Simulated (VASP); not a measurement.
# Hf4Si3O16 (a cell with a defect) in VASP: further runs

Hf4Si3O16 (a cell with a defect) is run at these levels: PBE; tasks: single point.

Everything below comes from runs of VASP 6.6.1. Logs are shortened: lines on timing, memory, paths and dates and some standing lists are left out, and cuts for length are marked.

### 1 The cell of the first run

The cell holds a defect, 23 atoms: a = 6.645 Å, b = 6.645 Å, c = 6.014 Å, α = 90.00°, β = 90.00°, γ = 90.00°.

### 2 Single point, PBE

The input, INCAR:

```
SYSTEM = Hf4Si3O16
ALGO     = Normal         ! electronic algorithm
EDIFF    = 1E-6           ! SCF threshold, eV
ENCUT    = 520            ! plane-wave cutoff, eV
GGA      = PE             ! functional
GGA_COMPAT= .FALSE.      
ISIF     = 2              ! what is computed and relaxed
ISMEAR   = -1             ! smearing method
LASPH    = .TRUE.         ! aspherical terms in the spheres
LCHARG   = .TRUE.         ! write CHGCAR
LELF     = .TRUE.         ! ELF
LREAL    = .FALSE.        ! projectors in reciprocal space
LVHAR    = .TRUE.       
LWAVE    = .FALSE.        ! write WAVECAR
NBANDS   = 91             ! bands
NELECT   = 152.0        
NELM     = 120            ! most SCF steps
PREC     = Accurate       ! precision mode
SIGMA    = 0.01           ! smearing width, eV
```

The input, KPOINTS:

```
Automatic mesh
0
Gamma
  1 1 1
  0.25 0.25 0.25
```

The input, POSCAR:

```
Hf4Si3O16
1.0
    6.6453439200      0.0000000000      0.0000000000
    0.0000000000      6.6453439200      0.0000000000
    0.0000000000      0.0000000000      6.0143162900
Hf Si O
4 3 16
Direct
   -0.0005060686      0.0022323901      0.0015476406
    0.5001905153      0.5015734385      0.5015388042
    0.0003169136      0.5017326477      0.2981228312
    0.5000189667      0.0014747168      0.7049546109
    0.0002329451      0.5020889874      0.7857232264
    0.4996477293      0.0015269338      0.2173478974
    0.0000328049      0.0017013416      0.5015441248
    0.0003998288      0.8220519609      0.3253836190
    0.5029369496      0.2941038152      0.7733158311
    0.1796677515      0.5002139904      0.6083156960
    0.6934822419      0.0016850896      0.0572186402
    0.3070601047      0.0014953327      0.0556990993
    0.8207305846      0.5046729019      0.6080982149
    0.0003268454      0.1816545561      0.3256538076
    0.4987142938      0.7101868702      0.7743465384
    0.2915939375      0.5028633642      0.2286838493
    0.8200762919      0.0012092677      0.6774055110
    0.0004580651      0.6946966260      0.9473435924
    0.4973995387      0.1810445049      0.3949331704
   -0.0001312197      0.3082665133      0.9458506546
    0.5012803009      0.8220880764      0.3947421262
    0.1797061242      0.0015809566      0.6776650584
    0.7076688666      0.4989376080      0.2297887130
```

Potentials or basis: VASP PAW PBE potentials, release 64 (Hf_pv, Si, O).

Run with:

```bash
$ cat potpaw_PBE.64/Hf_pv/POTCAR potpaw_PBE.64/Si/POTCAR potpaw_PBE.64/O/POTCAR > POTCAR
$ mpirun -np 1 vasp_std > vasp.out
```

OUTCAR:

```text
SYSTEM = Hf4Si3O16
   EDIFF = 1E-6
   ENCUT = 520
   GGA = PE
   ISIF = 2
   ISMEAR = -1
   LASPH = .TRUE.
   LREAL = .FALSE.
   NELECT = 152.0
   NELM = 120
   PREC = Accurate

 ion  position               nearest neighbor table
   1  0.999  0.002  0.002-  11 2.06  20 2.06  18 2.07  12 2.07  14 2.29  17 2.29   8 2.29  22 2.29
                             7 3.01   7 3.01   4 3.77   3 3.77   3 3.77   4 3.77
   2  0.500  0.502  0.502-  23 2.14   9 2.14  15 2.15  16 2.15  19 2.22  13 2.22  21 2.22  10 2.22
                             3 3.54   4 3.54   4 3.54   3 3.54
   3  0.000  0.502  0.298-  16 1.98  23 1.99  14 2.13   8 2.13  13 2.21  10 2.21  18 2.47  20 2.48
                             5 2.93   5 3.08   2 3.54   2 3.54   1 3.77   1 3.77
   4  0.500  0.001  0.705-  15 1.98   9 1.99  17 2.13  22 2.13  19 2.21  21 2.21  12 2.47  11 2.48
                             6 2.93   6 3.08   2 3.54   2 3.54   1 3.77   1 3.77
   5  0.000  0.502  0.786-  10 1.60  13 1.60  18 1.61  20 1.61   3 2.93   3 3.08
   6  0.500  0.002  0.217-  21 1.60  19 1.60  12 1.61  11 1.61   4 2.93   4 3.08
   7  0.000  0.002  0.502-  22 1.60   8 1.60  17 1.60  14 1.60   1 3.01   1 3.01
   8  0.000  0.822  0.325-   7 1.60   3 2.13   1 2.29
   9  0.503  0.294  0.773-   4 1.99   2 2.14
  10  0.180  0.500  0.608-   5 1.60   3 2.21   2 2.22
  11  0.693  0.002  0.057-   6 1.61   1 2.06   4 2.48
  12  0.307  0.001  0.056-   6 1.61   1 2.07   4 2.47
  13  0.821  0.505  0.608-   5 1.60   3 2.21   2 2.22
  14  0.000  0.182  0.326-   7 1.60   3 2.13   1 2.29
  15  0.499  0.710  0.774-   4 1.98   2 2.15
  16  0.292  0.503  0.229-   3 1.98   2 2.15
  17  0.820  0.001  0.677-   7 1.60   4 2.13   1 2.29
  18  0.000  0.695  0.947-   5 1.61   1 2.07   3 2.47
  19  0.497  0.181  0.395-   6 1.60   4 2.21   2 2.22
  20  1.000  0.308  0.946-   5 1.61   1 2.06   3 2.48
  21  0.501  0.822  0.395-   6 1.60   4 2.21   2 2.22
  22  0.180  0.002  0.678-   7 1.60   4 2.13   1 2.29
  23  0.708  0.499  0.230-   3 1.99   2 2.14

  LATTYP: Found a simple tetragonal cell.
 ALAT       =     6.6453439200
 C/A-ratio  =     0.9050421411

  Lattice vectors:

 A1 = (   6.6453439200,   0.0000000000,   0.0000000000)
 A2 = (   0.0000000000,   6.6453439200,   0.0000000000)
 A3 = (   0.0000000000,   0.0000000000,   6.0143162900)

Analysis of symmetry for initial positions (statically):
=====================================================================
 Subroutine PRICEL returns:
 Original cell was already a primitive cell.

 Routine SETGRP: Setting up the symmetry group for a
 simple tetragonal supercell.

 Subroutine GETGRP returns: Found  1 space group operations
 (whereof  1 operations were pure point group operations)
 out of a pool of 16 trial point group operations.

The static configuration has the point symmetry C_1 .

Analysis of symmetry for dynamics (positions and initial velocities):
=====================================================================
 Subroutine PRICEL returns:
 Original cell was already a primitive cell.

 Routine SETGRP: Setting up the symmetry group for a
 simple tetragonal supercell.

 Subroutine GETGRP returns: Found  1 space group operations
 (whereof  1 operations were pure point group operations)
 out of a pool of 16 trial point group operations.

The dynamic configuration has the point symmetry C_1 .

 Subroutine INISYM returns: Found  1 space group operations
 (whereof  1 operations are pure point group operations),
 and found     1 'primitive' translations

----------------------------------------------------------------------------------------

                                     Primitive cell

  volume of cell :     265.5958

  direct lattice vectors                    reciprocal lattice vectors
     6.645343920  0.000000000  0.000000000     0.150481301  0.000000000  0.000000000
     0.000000000  6.645343920  0.000000000     0.000000000  0.150481301  0.000000000
     0.000000000  0.000000000  6.014316290     0.000000000  0.000000000  0.166269939

  length of vectors
     6.645343920  6.645343920  6.014316290     0.150481301  0.150481301  0.166269939

  position of ions in fractional coordinates (direct lattice)
     0.999493931  0.002232390  0.001547641
     0.500190515  0.501573439  0.501538804
     0.000316914  0.501732648  0.298122831
     0.500018967  0.001474717  0.704954611
     0.000232945  0.502088987  0.785723226
     0.499647729  0.001526934  0.217347897
[... 15 lines left out ...]
     0.179706124  0.001580957  0.677665058
     0.707668867  0.498937608  0.229788713

  ion indices of the primitive-cell ions
   primitive index   ion index
                 1           1
                 2           2
                 3           3
                 4           4
                 5           5
                 6           6
[... 15 lines left out ...]
                22          22
                23          23

----------------------------------------------------------------------------------------

 KPOINTS: Automatic mesh

Automatic generation of k-mesh.
 Grid dimensions read from file:
 generate k-points for:    1    1    1

 Generating k-lattice:

  Cartesian coordinates                     Fractional coordinates (reciprocal lattice)
     0.150481301  0.000000000  0.000000000     1.000000000  0.000000000  0.000000000
     0.000000000  0.150481301  0.000000000     0.000000000  1.000000000  0.000000000
     0.000000000  0.000000000  0.166269939     0.000000000  0.000000000  1.000000000

  Length of vectors
     0.150481301  0.150481301  0.166269939

  Shift w.r.t. Gamma in fractional coordinates (k-lattice)
     0.250000000  0.250000000  0.250000000

 Subroutine IBZKPT returns following result:
 ===========================================

 Found      4 irreducible k-points:

 Following reciprocal coordinates:
            Coordinates               Weight
  0.250000  0.250000  0.250000      2.000000
 -0.250000  0.250000  0.250000      2.000000
 -0.250000 -0.250000  0.250000      2.000000
  0.250000 -0.250000  0.250000      2.000000
   k-points           NKPTS =      4   k-points in BZ     NKDIM =      4   number of bands    NBANDS=     91
   number of dos      NEDOS =    301   number of ions     NIONS =     23
   total plane-waves  NPLWV = 120000
   dimension x,y,z NGX =    50 NGY =   50 NGZ =   48
   dimension x,y,z NGXF=   100 NGYF=  100 NGZF=   96
   ions per type =               4   3  16
   NGX,Y,Z   is equivalent  to a cutoff of  12.51, 12.51, 13.27 a.u.
   NGXF,Y,Z  is equivalent  to a cutoff of  25.02, 25.02, 26.54 a.u.
 SYSTEM =  Hf4Si3O16
   PREC   = accura    normal or accurate (medium, high low for compatibility)
   ISTART =      0    job   : 0-new  1-cont  2-samecut
   ICHARG =      2    charge: 1-file 2-atom 10-const
   ISPIN  =      1    spin polarized calculation?
   LNONCOLLINEAR =      F non collinear calculations
   LSORBIT =      F    spin-orbit coupling
   LASPH  =      T    aspherical Exc in radial PAW
   ENCUT  =  520.0 eV  38.22 Ry    6.18 a.u.  12.36 12.36 11.18*2*pi/ulx,y,z
   NELM   =    120;   NELMIN=  2; NELMDL= -5     # of ELM steps
   EDIFF  = 0.1E-05   stopping-criterion for ELM
   LREAL  =      F    real-space projection
   EDIFFG = 0.1E-04   stopping-criterion for IOM
   NSW    =      0    number of steps for IOM
   IBRION =     -1    ionic relax: 0-MD 1-quasi-New 2-CG
   NFREE  =      0    steps in history (QN), initial steepest desc. (CG)
   ISIF   =      2    stress and relaxation
   ISYM   =      2    0-nonsym 1-usesym 2-fastsym
   POTIM  = 0.5000    time-step for ionic-motion
   TEBEG  =    0.0;   TEEND  =   0.0 temperature during run
   PSTRESS=    0.0 pullay stress
   NELECT =     152.0000    total number of electrons
   NUPDOWN=      -1.0000    fix difference up-down
   EMIN   =  10.00;   EMAX   =-10.00  energy-range for DOS
   EFERMI =   0.00;   METHOD = LEGACY
   ISMEAR =    -1;   SIGMA  =   0.01  broadening in eV -4-tet -1-fermi 0-gaus
   EFERMI_NEDOS =   21; number of points for ismear=-14 and -15
   IALGO  =     38    algorithm
   IMIX   =      4    mixing-type and parameters
     AMIX     =   0.40;   BMIX     =  1.00
     AMIX_MAG =   1.60;   BMIX_MAG =  1.00
  volume/ion in A,a.u.               =      11.55        77.93
  Fermi-wavevector in a.u.,A,eV,Ry     =   1.359197  2.568509 25.135615  1.847416
  Thomas-Fermi vector in A             =   2.485965
   LORBIT       =      0    0 simple, 1 ext, 2 COOP (PROOUT), +10 PAW based schemes
   GGA     = PE    functional components
   LHFCALC =     F    Hartree Fock is set to
   AEXX    =    0.0000 exact exchange contribution
   IVDW    =     0    specifies the selected vdW correction
   LEPSILON=     F    determine dielectric tensor
   LRPA    =     F    only Hartree local field effects (RPA)
 non-spin polarized calculation
  energy-cutoff  :      520.00
  volume of cell :      265.60
 maximum number of plane-waves:      7147
 NGX is ok and might be reduce to    50
   NGX = 25   NGY = 25   NGZ = 23

 number of electron     151.9999958 magnetization

 Free energy of the ion-electron system (eV)
  ---------------------------------------------------
  ext. energy  EPLUGINS =         0.00000000
  ---------------------------------------------------
  free energy    TOTEN  =      -184.55563129 eV

  energy without entropy =     -184.55563129  energy(sigma->0) =     -184.55563129

 E-fermi :   4.2836     XC(G=0): -10.8230

 val. band max:        3.9852914682   @ k =   0.2500  -0.2500   0.2500
 cond. band min:       7.2847100821   @ k =   0.2500   0.2500   0.2500
 fundamental gap:      3.2994186139
 Fermi energy:         4.2835562110

 k-point     1 :       0.2500    0.2500    0.2500
  band No.  band energies     occupation
      1     -28.1652      2.00000
      2     -28.0901      2.00000
      3     -28.0885      2.00000
      4     -26.6129      2.00000
      5     -26.6098      2.00000
      6     -26.5909      2.00000
[... 80 lines left out ...]
     87       9.5787      0.00000
     88       9.8466      0.00000

 k-point     2 :      -0.2500    0.2500    0.2500
  band No.  band energies     occupation
      1     -28.1652      2.00000
      2     -28.0900      2.00000
      3     -28.0886      2.00000
      4     -26.6128      2.00000
      5     -26.6099      2.00000
      6     -26.5908      2.00000
[... 80 lines left out ...]
     87       9.5915      0.00000
     88       9.8355      0.00000

 k-point     3 :      -0.2500   -0.2500    0.2500
  band No.  band energies     occupation
      1     -28.1652      2.00000
      2     -28.0901      2.00000
      3     -28.0885      2.00000
      4     -26.6128      2.00000
      5     -26.6099      2.00000
      6     -26.5909      2.00000
[... 80 lines left out ...]
     87       9.5769      0.00000
     88       9.8503      0.00000

 k-point     4 :       0.2500   -0.2500    0.2500
  band No.  band energies     occupation
      1     -28.1652      2.00000
      2     -28.0900      2.00000
      3     -28.0886      2.00000
      4     -26.6128      2.00000
      5     -26.6099      2.00000
      6     -26.5908      2.00000
[... 80 lines left out ...]
     87       9.5912      0.00000
     88       9.8358      0.00000
 [bands above 88 left out]

------------------------ aborting loop because EDIFF is reached ----------------------------------------

  FORCE on cell =-STRESS in cart. coord.  units (eV):
  Direction    XX          YY          ZZ          XY          YZ          ZX
  --------------------------------------------------------------------------------------
  -------------------------------------------------------------------------------------
  Total       44.1328909     44.1369069     51.1730931     -0.0289094      0.0350812      0.0357509
  in kB      266.2267995    266.2510254    308.6960429     -0.1743929      0.2116233      0.2156632
  external PRESSURE =     280.3912893 kB  Pullay stress =       0.0000000 kB

 VOLUME and BASIS-vectors are now :
 -----------------------------------------------------------------------------
  energy-cutoff  :      520.00
  volume of cell :      265.60
      direct lattice vectors                 reciprocal lattice vectors
     6.645343920  0.000000000  0.000000000     0.150481301  0.000000000  0.000000000
     0.000000000  6.645343920  0.000000000     0.000000000  0.150481301  0.000000000
     0.000000000  0.000000000  6.014316290     0.000000000  0.000000000  0.166269939

 POSITION                                       TOTAL-FORCE (eV/Angst)
 -----------------------------------------------------------------------------------
      6.64198      0.01483      0.00931         0.072290     -0.069623     -0.000302
      3.32394      3.33313      3.01641         0.017367     -0.016898     -0.000687
      0.00211      3.33419      1.79301        -0.053067      0.036604      0.028816
      3.32280      0.00980      4.23982        -0.038094      0.050551     -0.030429
      0.00155      3.33655      4.72559        -0.039512     -0.003911      0.029756
      3.32033      0.01015      1.30720         0.006011      0.037849     -0.033007
[... 15 lines left out ...]
      1.19421      0.01051      4.07569         0.139240      0.013680      0.115477
      4.70270      3.31561      1.38202         0.108680      0.034139      0.103189
 -----------------------------------------------------------------------------------
    total drift:                                0.000940      0.003119      0.000375

  FREE ENERGIE OF THE ION-ELECTRON SYSTEM (eV)
  ---------------------------------------------------
  free  energy   TOTEN  =      -184.5556312857 eV

  energy  without entropy=     -184.5556312857  energy(sigma->0) =     -184.55563129
```

Run time: 2.5 min. Hardware: 1 thread of Intel Xeon (Emerald Rapids), shared host; peak memory 0.37 GiB.

Results:

```yaml
Free_energy: -184.5556 eV
Largest_force: 0.230 eV/Å
```

Forces in eV/Å, atoms in the order of the input:
```
Hf   0.072 -0.070  0.000
Hf   0.017 -0.017 -0.001
Hf  -0.053  0.037  0.029
Hf  -0.038  0.051 -0.030
Si  -0.040 -0.004  0.030
Si   0.006  0.038 -0.033
Si   0.010 -0.007 -0.003
O   -0.015 -0.141 -0.115
O   -0.032 -0.108 -0.106
O    0.141  0.003 -0.181
O    0.149  0.014 -0.095
O   -0.195  0.011 -0.086
O   -0.080 -0.003 -0.131
O   -0.004  0.136 -0.119
O    0.020  0.043 -0.136
O   -0.044 -0.019  0.139
O   -0.135  0.005  0.121
O   -0.011  0.194  0.087
O   -0.001  0.082  0.137
O   -0.013 -0.150  0.094
O   -0.002 -0.140  0.181
O    0.139  0.014  0.115
O    0.109  0.034  0.103
```

Caveat: the cell carries a net charge on a neutralising background, which shifts energy and pressure; the cell is charged against a uniform background, so pressure and absolute levels hang on convention; spin-orbit coupling is left out, which moves the levels of the heavy elements.

[end of part 1 of 2]
